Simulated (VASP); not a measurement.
# BH2N in VASP: further runs, part 2 of 2

VASP 6.6.1. The steps go on from the part before.

## 4. Single point, PBE+D3(BJ)

File INCAR:

```
SYSTEM = BH2N
ALGO     = Normal         ! electronic algorithm
DIPOL    = 0.5 0.5 0.501
EDIFF    = 1E-6           ! SCF threshold, eV
ENCUT    = 520            ! plane-wave cutoff, eV
GGA      = PE             ! functional
GGA_COMPAT= .False.      
IDIPOL   = 3            
ISIF     = 2              ! what is computed and relaxed
ISMEAR   = 0              ! smearing method
IVDW     = 12             ! dispersion correction
LASPH    = .True.         ! aspherical terms in the spheres
LCHARG   = .False.        ! write CHGCAR
LDIPOL   = .True.       
LREAL    = .False.        ! projectors in reciprocal space
LWAVE    = .False.        ! write WAVECAR
NBANDS   = 13             ! bands
NELM     = 120            ! most SCF steps
NELMDL   = -8           
PREC     = Accurate       ! precision mode
SIGMA    = 0.02           ! smearing width, eV
```

File KPOINTS:

```
k-points
0
Gamma
  12 12 1
  0 0 0
```

File POSCAR:

```
BH2N
1.0
    2.5834822208      0.0000000000      0.0000000000
   -1.2917411104      2.2373612334      0.0000000000
    0.0000000000      0.0000000000     32.0000000000
B N H
1 1 2
Direct
    0.3333333333      0.6666666667      0.5078036268
    0.6666666667      0.3333333333      0.4916725371
    0.3333333333      0.6666666667      0.5452298871
    0.6666666667      0.3333333333      0.4593564491
```

Potentials or basis: VASP PAW PBE potentials, release 64 (B, N, H).

Started as:

```bash
cat potpaw_PBE.64/B/POTCAR potpaw_PBE.64/N/POTCAR potpaw_PBE.64/H/POTCAR > POTCAR
mpirun -np 1 vasp_std > vasp.out
```

OUTCAR:

```text
SYSTEM = BH2N
   EDIFF = 1E-6
   ENCUT = 520
   GGA = PE
   ISIF = 2
   ISMEAR = 0
   IVDW = 12
   LASPH = .True.
   LREAL = .False.
   NELM = 120
   NELMDL = -8
   PREC = Accurate
 IVDW          = 12

 ion  position               nearest neighbor table
   1  0.333  0.667  0.508-   3 1.20   2 1.58   2 1.58   2 1.58
   2  0.667  0.333  0.492-   4 1.03   1 1.58   1 1.58   1 1.58
   3  0.333  0.667  0.545-   1 1.20
   4  0.667  0.333  0.459-   2 1.03

  LATTYP: Found a hexagonal cell.
 ALAT       =     2.5834822208
 C/A-ratio  =    12.3863828992

  Lattice vectors:

 A1 = (   2.5834822208,   0.0000000000,   0.0000000000)
 A2 = (  -1.2917411104,   2.2373612334,   0.0000000000)
 A3 = (   0.0000000000,   0.0000000000,  32.0000000000)

Analysis of symmetry for initial positions (statically):
=====================================================================
 Subroutine PRICEL returns:
 Original cell was already a primitive cell.

 Routine SETGRP: Setting up the symmetry group for a
 hexagonal supercell.

[... 188 lines left out ...]
     13       3.3178      0.00000
[... 274 lines left out ...]
  band No.  band energies     occupation
      1     -19.3723      2.00000
      2     -11.5524      2.00000
      3     -10.9578      2.00000
      4     -10.1391      2.00000
      5      -5.4807      2.00000
      6       3.8111      0.00000
      7       4.4400      0.00000
      8       5.9162      0.00000
      9       7.0956      0.00000
     10       8.3066      0.00000
     11       8.6154      0.00000
     12       8.7642      0.00000
     13       8.8114      0.00000

------------------------ aborting loop because EDIFF is reached ----------------------------------------

 vacuum level on the upper side and lower side of the slab       (xc-potential included)         2.179        -2.196

 Edisp (eV)   -0.27287

 E8    (eV) :    -0.0775

  FORCE on cell =-STRESS in cart. coord.  units (eV):
  Direction    XX          YY          ZZ          XY          YZ          ZX
  --------------------------------------------------------------------------------------
  -------------------------------------------------------------------------------------
  Total      -0.03061    -0.03061     0.00135     0.00000     0.00000     0.00000
  in kB      -0.26514    -0.26514     0.01174     0.00000     0.00000     0.00000
  external pressure =       -0.17 kB  Pullay stress =        0.00 kB

 VOLUME and BASIS-vectors are now :
 -----------------------------------------------------------------------------
  energy-cutoff  :      520.00
  volume of cell :      184.97
      direct lattice vectors                 reciprocal lattice vectors
     2.583482221  0.000000000  0.000000000     0.387074466  0.223477547  0.000000000
    -1.291741110  2.237361233  0.000000000     0.000000000  0.446955094  0.000000000
     0.000000000  0.000000000 32.000000000     0.000000000  0.000000000  0.031250000

 POSITION                                       TOTAL-FORCE (eV/Angst)
 -----------------------------------------------------------------------------------
     -0.00000      1.49157     16.24972         0.000000     -0.000000      0.013167
      1.29174      0.74579     15.73352        -0.000000     -0.000000     -0.000753
     -0.00000      1.49157     17.44736         0.000000      0.000000      0.006946
      1.29174      0.74579     14.69941         0.000000      0.000000     -0.019359
 -----------------------------------------------------------------------------------
    total drift:                               -0.000000     -0.000000     -0.000132

  FREE ENERGIE OF THE ION-ELECTRON SYSTEM (eV)
  ---------------------------------------------------
  free  energy   TOTEN  =       -24.2211532408 eV

  energy  without entropy=      -24.2211532408  energy(sigma->0) =      -24.22115324

 vacuum level on the upper side and lower side of the slab         3.140        -1.307
```

OSZICAR:

```text
N       E                     dE             d eps       ncg     rms          rms(c)
DAV:   1     0.615495504445E+02    0.61550E+02   -0.38632E+03   526   0.534E+02
DAV:   2    -0.186135023280E+02   -0.80163E+02   -0.65438E+02   770   0.118E+02
DAV:   3    -0.260640769985E+02   -0.74506E+01   -0.74266E+01   680   0.477E+01
[... 17 lines left out ...]
DAV:  21    -0.239482341567E+02   -0.58584E-04   -0.31678E-06   591   0.654E-03    0.149E-03
DAV:  22    -0.239482613033E+02   -0.27147E-04   -0.17019E-06   621   0.489E-03    0.969E-04
DAV:  23    -0.239482748580E+02   -0.13555E-04   -0.78951E-07   611   0.346E-03    0.322E-04
DAV:  24    -0.239482796304E+02   -0.47724E-05   -0.22903E-07   631   0.134E-03    0.211E-04
DAV:  25    -0.239482803793E+02   -0.74890E-06   -0.25343E-08   609   0.644E-04
   1 F= -.24221153E+02 E0= -.24221153E+02  d E =-.165794E-26
```

stdout:

```text
POSCAR found type information on POSCAR B N H
 POSCAR found :  3 types and       4 ions
 scaLAPACK will be used
 LDA part: xc-table for (Slater+PW92), standard interpolation
 POSCAR, INCAR and KPOINTS ok, starting setup
 FFT: planning ... GRIDC
 FFT: planning ... GRID_SOFT
 FFT: planning ... GRID
 WAVECAR not read
 entering main loop
```

It took 2 min on 1 thread of Intel Xeon (Emerald Rapids), shared host; peak memory 0.32 GiB.

Results:

```yaml
Free_energy: -24.2212 eV
Largest_force: 0.019 eV/Å
Band_gap_on_the_k_mesh: 2.84 eV
Dispersion_energy_per_atom: -0.068 eV
```

Forces on the atoms (eV/Å):
```
B    0.000  0.000  0.013
N    0.000  0.000 -0.001
H    0.000  0.000  0.007
H    0.000  0.000 -0.019
```

## 5. Single point, PBE+D3(BJ)

File INCAR:

```
PREC = Accurate
ENCUT = 520
EDIFF = 1E-6
ISMEAR = 0
SIGMA = 0.02
LREAL = False
LASPH = True
NELM = 120
ALGO = Normal
ISIF = 2
LWAVE = False
LCHARG = False
LDIPOL = True
IDIPOL = 3
DIPOL = 0.5 0.5 0.499
GGA = PE
IVDW = 12
NBANDS = 20
GGA_COMPAT = False
NELMDL = -8
```

File KPOINTS:

```
Automatic mesh
0
Gamma
  12 12 1
```

File POSCAR:

```
BH2N
1.0
    2.5834822208      0.0000000000      0.0000000000
   -1.2917411104      2.2373612334      0.0000000000
    0.0000000000      0.0000000000     43.5918000640
B N H
2 2 4
Direct
    0.3333333333      0.6666666667      0.4513899185
    0.3333333333      0.6666666667      0.5566936337
    0.6666666667      0.3333333333      0.4396323782
    0.0000000000      0.0000000000      0.5447186998
    0.3333333333      0.6666666667      0.4789501804
    0.6666666667      0.3333333333      0.4159104706
    0.3333333333      0.6666666667      0.5841590197
    0.0000000000      0.0000000000      0.5210431177
```

Started as:

```bash
cat potpaw_PBE.64/B/POTCAR potpaw_PBE.64/N/POTCAR potpaw_PBE.64/H/POTCAR > POTCAR
mpirun -np 1 vasp_std > vasp.out
```

Run time: 2.8 min. Hardware: 1 thread of Intel Xeon (Emerald Rapids), shared host; peak memory 0.41 GiB.

Results (log left out):

* Free energy: -48.5468 eV
* Largest force: 0.020 eV/Å
* Band gap on the k mesh: zero (filled and empty bands touch)
* Dispersion energy per atom: -0.081 eV

Forces in eV/Å, atoms in the order of the input:
```
B    0.000  0.000  0.013
B    0.000  0.000  0.014
N    0.000  0.000  0.001
N    0.000  0.000 -0.010
H    0.000  0.000  0.009
H    0.000  0.000 -0.020
H    0.000  0.000  0.007
H    0.000  0.000 -0.014
```

Levels at points of the mesh, in eV from the Fermi level:
```
           k point  band 7  band 8  band 9  band 10  band 11  band 12  band 13  band 14
(0.00, 0.00, 0.00)   -3.43   -1.57   -0.15     0.01     0.01     1.33     1.83     2.35
(0.50, 0.00, 0.00)   -5.55   -4.25   -2.33    -0.67     4.05     5.63     6.32     7.13
```

## 6. Single point, PBE+D3(BJ)

File INCAR:

```
PREC = Accurate
ENCUT = 520
EDIFF = 1E-6
ISMEAR = 0
SIGMA = 0.1
LREAL = F
LASPH = T
NELM = 120
ALGO = Normal
ISIF = 2
LWAVE = F
LCHARG = F
LDIPOL = T
IDIPOL = 3
DIPOL = 0.5 0.5 0.501
GGA = PE
IVDW = 12
NBANDS = 13
GGA_COMPAT = F
NELMDL = -8
```

File KPOINTS:

```
Automatic mesh
0
Gamma
  9 9 1
```

File POSCAR:

```
BH2N
1.0
    2.5834822208      0.0000000000      0.0000000000
   -1.2917411104      2.2373612334      0.0000000000
    0.0000000000      0.0000000000     32.0000000000
B N H
1 1 2
Direct
    0.3333333333      0.6666666667      0.5078036268
    0.6666666667      0.3333333333      0.4916725371
    0.3333333333      0.6666666667      0.5452298871
    0.6666666667      0.3333333333      0.4593564491
```

Potentials or basis: VASP PAW PBE potentials, release 64 (B, N, H).

Started as:

```bash
cat potpaw_PBE.64/B/POTCAR potpaw_PBE.64/N/POTCAR potpaw_PBE.64/H/POTCAR > POTCAR
mpirun -np 1 vasp_std > vasp.out
```

It took 2.4 min on 1 thread of Intel Xeon 8481C, shared host; peak memory 0.31 GiB.

It converged, with:

| Item | Value |
| --- | --- |
| Free energy | -24.2211 eV |
| Largest force | 0.019 eV/Å |
| Band gap on the k mesh | 2.84 eV |
| Dispersion energy per atom | -0.068 eV |

Forces in eV/Å, atoms in the order of the input:
```
B    0.000  0.000  0.013
N    0.000  0.000 -0.001
H    0.000  0.000  0.007
H    0.000  0.000 -0.019
```

Levels at points of the mesh, in eV from the valence-band top:
| k point | band 3 | band 4 | band 5 | band 6 | band 7 | band 8 |
| --- | --- | --- | --- | --- | --- | --- |
| (0.00, 0.00, 0.00) | -1.70 | 0.00 | 0.00 | 2.84 | 3.87 | 4.51 |

## 7. Summary

| cell | k mesh | smearing | gap on the mesh (eV) | largest force (eV/Å) |
| --- | --- | --- | --- | --- |
| a = 2.583, b = 2.583, c = 32.000 Å, angles 90.0, 90.0, 120.0°, 4 atoms, atomic positions A | 12 × 12 × 1 | gaussian 0.02 eV | 2.84 | 0.02 |
| a = 2.583, b = 2.583, c = 43.592 Å, angles 90.0, 90.0, 120.0°, 8 atoms, atomic positions B | 12 × 12 × 1 | gaussian 0.02 eV | none | 0.02 |
| a = 2.583, b = 2.583, c = 43.592 Å, angles 90.0, 90.0, 120.0°, 8 atoms, atomic positions C | 12 × 12 × 1 | gaussian 0.02 eV | none | 0.02 |
| a = 2.583, b = 2.583, c = 32.000 Å, angles 90.0, 90.0, 120.0°, 4 atoms, atomic positions A | 9 × 9 × 1 | gaussian 0.1 eV | 2.84 | 0.02 |

Alike in all rows: task single point; level PBE+D3(BJ); potentials or basis VASP PAW PBE potentials, release 64 (B, N, H); no spin polarisation; cutoff (eV) 520.

Absolute energies hang on the potentials; compare differences alone.
